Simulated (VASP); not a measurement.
# Mg2Ge in VASP: single point with PBEsol

Aim: the single point of Mg2Ge with PBEsol.

All numbers are computed with VASP 6.6.1; they aren't measurements. Logs are shortened: lines on timing, memory, paths and dates and some standing lists are left out, and cuts for length are marked.

### 1 The cell of the first run

The cell holds a slab with vacuum, 21 atoms: a = 4.500 Å, b = 6.364 Å, c = 27.500 Å, α = 90.00°, β = 90.00°, γ = 90.00°.

### 2 Single point, PBEsol

INCAR reads:

```
  PREC = Accurate
  ENCUT = 520
  EDIFF = 1E-6
  ISMEAR = 0
  SIGMA = 0.03
  LREAL = False
  LASPH = True
  NELM = 120
  ALGO = Normal
  ISIF = 2
  LWAVE = False
  LCHARG = False
  LDIPOL = True
  IDIPOL = 3
  DIPOL = 0.5 0.5 0.500
  GGA = PS
  NBANDS = 79
  GGA_COMPAT = False
  NELMDL = -8
```

KPOINTS reads:

```
Automatic mesh
0
Gamma
  4 3 1
```

POSCAR reads:

```
Mg2Ge
1.0
    4.4999460113      0.0000000000      0.0000000000
    0.0000000000      6.3638846737      0.0000000000
    0.0000000000      0.0000000000     27.4998274440
Ge Mg
7 14
Direct
    0.0000000000      0.0000000000      0.2531058098
    0.5000000000      0.5000000000      0.3350071280
    0.0000000000      0.0000000000      0.4188638392
    0.5000000000      0.5000000000      0.4999985659
    0.0000000000      0.0000000000      0.5811364970
    0.5000000000      0.5000000000      0.6649992363
    0.0000000000      0.0000000000      0.7469014868
    0.5000000000      0.2301321602      0.2576897061
    0.5000000000      0.7698678398      0.2576897061
    0.0000000000      0.7550970628      0.3359016506
    0.0000000000      0.2449029372      0.3359016506
    0.5000000000      0.2478266426      0.4179417301
    0.5000000000      0.7521733574      0.4179417301
    0.0000000000      0.7514750554      0.4999974720
    0.0000000000      0.2485249446      0.4999974720
    0.5000000000      0.2478231468      0.5820541182
    0.5000000000      0.7521768532      0.5820541182
    0.0000000000      0.7550964527      0.6640977051
    0.0000000000      0.2449035473      0.6640977051
    0.5000000000      0.2301398134      0.7423113364
    0.5000000000      0.7698601866      0.7423113364
```

Potentials or basis: VASP PAW PBE potentials, release 64 (Ge_d, Mg).

On the command line:

```
cat potpaw_PBE.64/Ge_d/POTCAR potpaw_PBE.64/Mg/POTCAR > POTCAR
mpirun -np 1 vasp_std > vasp.out
```

OUTCAR:

```text
PREC = Accurate
   ENCUT = 520
   EDIFF = 1E-6
   ISMEAR = 0
   LREAL = False
   LASPH = True
   NELM = 120
   ISIF = 2
   GGA = PS
   NELMDL = -8

 ion  position               nearest neighbor table
   1  0.000  0.000  0.253-   8 2.69   9 2.69   8 2.69   9 2.69  10 2.76  11 2.76
   2  0.500  0.500  0.335-   8 2.73   9 2.73  10 2.77  11 2.77  10 2.77  11 2.77  12 2.79  13 2.79

   3  0.000  0.000  0.419-  14 2.73  15 2.73  12 2.75  13 2.75  12 2.75  13 2.75  10 2.76  11 2.76

   4  0.500  0.500  0.500-  14 2.76  15 2.76  14 2.76  15 2.76  16 2.77  17 2.77  12 2.77  13 2.77

   5  0.000  0.000  0.581-  14 2.73  15 2.73  16 2.75  17 2.75  16 2.75  17 2.75  18 2.76  19 2.76

   6  0.500  0.500  0.665-  20 2.73  21 2.73  18 2.77  19 2.77  18 2.77  19 2.77  16 2.79  17 2.79

   7  0.000  0.000  0.747-  20 2.69  21 2.69  20 2.69  21 2.69  18 2.76  19 2.76
   8  0.500  0.230  0.258-   1 2.69   1 2.69   2 2.73   9 2.93  11 3.11  11 3.11   9 3.43
   9  0.500  0.770  0.258-   1 2.69   1 2.69   2 2.73   8 2.93  10 3.11  10 3.11   8 3.43
  10  0.000  0.755  0.336-   1 2.76   3 2.76   2 2.77   2 2.77   9 3.11   9 3.11  11 3.12  13 3.19
                            13 3.19  11 3.25
  11  0.000  0.245  0.336-   1 2.76   3 2.76   2 2.77   2 2.77   8 3.11   8 3.11  10 3.12  12 3.19
                            12 3.19  10 3.25
  12  0.500  0.248  0.418-   3 2.75   3 2.75   4 2.77   2 2.79  13 3.15  11 3.19  11 3.19  15 3.19
                            15 3.19  13 3.21
  13  0.500  0.752  0.418-   3 2.75   3 2.75   4 2.77   2 2.79  12 3.15  10 3.19  10 3.19  14 3.19
                            14 3.19  12 3.21
  14  0.000  0.751  0.500-   3 2.73   5 2.73   4 2.76   4 2.76  15 3.16  13 3.19  13 3.19  17 3.19
                            17 3.19  15 3.20
  15  0.000  0.249  0.500-   3 2.73   5 2.73   4 2.76   4 2.76  14 3.16  12 3.19  12 3.19  16 3.19
                            16 3.19  14 3.20
  16  0.500  0.248  0.582-   5 2.75   5 2.75   4 2.77   6 2.79  17 3.15  19 3.19  19 3.19  15 3.19
                            15 3.19  17 3.21
  17  0.500  0.752  0.582-   5 2.75   5 2.75   4 2.77   6 2.79  16 3.15  18 3.19  18 3.19  14 3.19
                            14 3.19  16 3.21
  18  0.000  0.755  0.664-   7 2.76   5 2.76   6 2.77   6 2.77  21 3.11  21 3.11  19 3.12  17 3.19
                            17 3.19  19 3.25
  19  0.000  0.245  0.664-   7 2.76   5 2.76   6 2.77   6 2.77  20 3.11  20 3.11  18 3.12  16 3.19
                            16 3.19  18 3.25
  20  0.500  0.230  0.742-   7 2.69   7 2.69   6 2.73  21 2.93  19 3.11  19 3.11  21 3.43
  21  0.500  0.770  0.742-   7 2.69   7 2.69   6 2.73  20 2.93  18 3.11  18 3.11  20 3.43

  LATTYP: Found a simple orthorhombic cell.
 ALAT       =     4.4999460113
 B/A-ratio  =     1.4142135612
 C/A-ratio  =     6.1111460837

  Lattice vectors:

 A1 = (   4.4999460113,   0.0000000000,   0.0000000000)
 A2 = (   0.0000000000,   6.3638846737,   0.0000000000)
 A3 = (   0.0000000000,   0.0000000000,  27.4998274440)

Analysis of symmetry for initial positions (statically):
=====================================================================
 Subroutine PRICEL returns:
 Original cell was already a primitive cell.

 Routine SETGRP: Setting up the symmetry group for a
[... 164 lines left out ...]
   GGA     = PS    functional components
   LHFCALC =     F    Hartree Fock is set to
   AEXX    =    0.0000 exact exchange contribution
   IVDW    =     0    specifies the selected vdW correction
   LEPSILON=     F    determine dielectric tensor
   LRPA    =     F    only Hartree local field effects (RPA)
 non-spin polarized calculation
 Gauss-broadening in eV      SIGMA  =   0.03
  energy-cutoff  :      520.00
  volume of cell :      787.52
 maximum number of plane-waves:     21249
 NGX is ok and might be reduce to    36
   NGX = 17   NGY = 23   NGZ =103

 dipolmoment           0.000000      0.000000     -0.000151 electrons x Angstroem

 number of electron     125.9999938 magnetization

 dipolmoment           0.000000      0.000000      0.000094 electrons x Angstroem

 Free energy of the ion-electron system (eV)
  ---------------------------------------------------
  ext. energy  EPLUGINS =         0.00000000
  ---------------------------------------------------
  free energy    TOTEN  =       -61.43080139 eV

  energy without entropy =      -61.43080120  energy(sigma->0) =      -61.43080130

 E-fermi :   0.4680     XC(G=0):  -5.8598

 val. band max:        0.3750057049   @ k =   0.0000   0.0000   0.0000
 cond. band min:       0.5610407351   @ k =   0.5000   0.0000   0.0000
 fundamental gap:      0.1860350302
 Fermi energy:         0.4680233307

 k-point     1 :       0.0000    0.0000    0.0000
  band No.  band energies     occupation
      1     -23.3764      2.00000
      2     -23.3761      2.00000
      3     -23.3728      2.00000
      4     -23.3724      2.00000
      5     -23.3458      2.00000
      6     -23.3454      2.00000
[... 457 lines left out ...]
     74       3.2094      0.00000
     75       3.3746      0.00000
 [bands above 75 left out]

------------------------ aborting loop because EDIFF is reached ----------------------------------------

 vacuum level on the upper side and lower side of the slab       (xc-potential included)        -0.139        -0.140

  FORCE on cell =-STRESS in cart. coord.  units (eV):
  Direction    XX          YY          ZZ          XY          YZ          ZX
  --------------------------------------------------------------------------------------
  -------------------------------------------------------------------------------------
  Total       -2.6873050     -1.0136522     -0.1568145      0.0000000      0.0000000      0.0000000
  in kB       -5.4672379     -2.0622437     -0.3190341      0.0000000      0.0000000      0.0000000
  external PRESSURE =      -2.6161719 kB  Pullay stress =       0.0000000 kB

 VOLUME and BASIS-vectors are now :
 -----------------------------------------------------------------------------
  energy-cutoff  :      520.00
  volume of cell :      787.52
      direct lattice vectors                 reciprocal lattice vectors
     4.499946011  0.000000000  0.000000000     0.222224888  0.000000000  0.000000000
     0.000000000  6.363884674  0.000000000     0.000000000  0.157136726  0.000000000
     0.000000000  0.000000000 27.499827444     0.000000000  0.000000000  0.036363865

 POSITION                                       TOTAL-FORCE (eV/Angst)
 -----------------------------------------------------------------------------------
      0.00000      0.00000      6.96037         0.000000      0.000000     -0.040191
      2.24997      3.18194      9.21264         0.000000      0.000000     -0.049511
      0.00000      0.00000     11.51868         0.000000      0.000000      0.002375
      2.24997      3.18194     13.74987         0.000000      0.000000     -0.000054
      0.00000      0.00000     15.98115         0.000000      0.000000     -0.002948
      2.24997      3.18194     18.28736         0.000000      0.000000      0.047993
[... 13 lines left out ...]
      2.24997      1.46458     20.41343         0.000000      0.004366     -0.027494
      2.24997      4.89930     20.41343         0.000000     -0.004366     -0.027494
 -----------------------------------------------------------------------------------
    total drift:                                0.000000      0.000000      0.000110

  FREE ENERGIE OF THE ION-ELECTRON SYSTEM (eV)
  ---------------------------------------------------
  free  energy   TOTEN  =       -61.4308013930 eV

  energy  without entropy=      -61.4308012045  energy(sigma->0) =      -61.43080130

 vacuum level on the upper side and lower side of the slab         4.150         4.149
```

OSZICAR:

```text
N       E                     dE             d eps       ncg     rms          rms(c)
DAV:   1     0.108874615536E+04    0.10887E+04   -0.56370E+04  1214   0.211E+03
DAV:   2     0.125841871412E+03   -0.96290E+03   -0.92415E+03  1044   0.548E+02
DAV:   3    -0.525276175093E+02   -0.17837E+03   -0.17273E+03  1275   0.186E+02
DAV:   4    -0.658714371664E+02   -0.13344E+02   -0.13262E+02  1096   0.563E+01
[... 18 lines left out ...]
DAV:  23    -0.614307813739E+02   -0.25250E-04   -0.10030E-06   700   0.606E-03    0.672E-04
DAV:  24    -0.614307949143E+02   -0.13540E-04   -0.40332E-07   707   0.194E-03    0.332E-04
DAV:  25    -0.614307996216E+02   -0.47073E-05   -0.14601E-07   684   0.209E-03    0.173E-04
DAV:  26    -0.614308010092E+02   -0.13876E-05   -0.43729E-08   666   0.150E-03    0.823E-05
DAV:  27    -0.614308013930E+02   -0.38383E-06   -0.20506E-08   627   0.527E-04
   1 F= -.61430801E+02 E0= -.61430801E+02  d E =-.188475E-06
```

Wall time 20 min (1 thread of Oxide Virtual Turin-like, shared host); peak memory 0.8 GiB.

Results:

* Free energy: -61.4308 eV
* Largest force: 0.050 eV/Å
* Band gap on the k mesh: 0.19 eV (least direct gap 0.29 eV)

Forces on the atoms (eV/Å):
```
Ge   0.000  0.000 -0.040
Ge   0.000  0.000 -0.050
Ge   0.000  0.000  0.002
Ge   0.000  0.000  0.000
Ge   0.000  0.000 -0.003
Ge   0.000  0.000  0.048
Ge   0.000  0.000  0.039
Mg   0.000  0.005  0.028
Mg   0.000 -0.005  0.028
Mg   0.000  0.000  0.014
Mg   0.000  0.000  0.014
Mg   0.000 -0.008  0.008
Mg   0.000  0.008  0.008
Mg   0.000  0.001  0.000
Mg   0.000 -0.001  0.000
Mg   0.000 -0.007 -0.008
Mg   0.000  0.007 -0.008
Mg   0.000  0.001 -0.014
Mg   0.000 -0.001 -0.014
Mg   0.000  0.004 -0.027
Mg   0.000 -0.004 -0.027
```

Levels at points of the mesh, in eV from the valence-band top:
```csv
k point,band 60,band 61,band 62,band 63,band 64,band 65,band 66,band 67
"(0.00, 0.00, 0.00)",-0.32,-0.17,-0.07,0.00,0.29,0.37,0.69,1.14
"(0.50, 0.00, 0.00)",-1.53,-1.42,-0.78,-0.38,0.19,0.44,0.64,0.71
```

Caveat: the PAW data sets were made with another functional, which shifts forces and pressure a little.
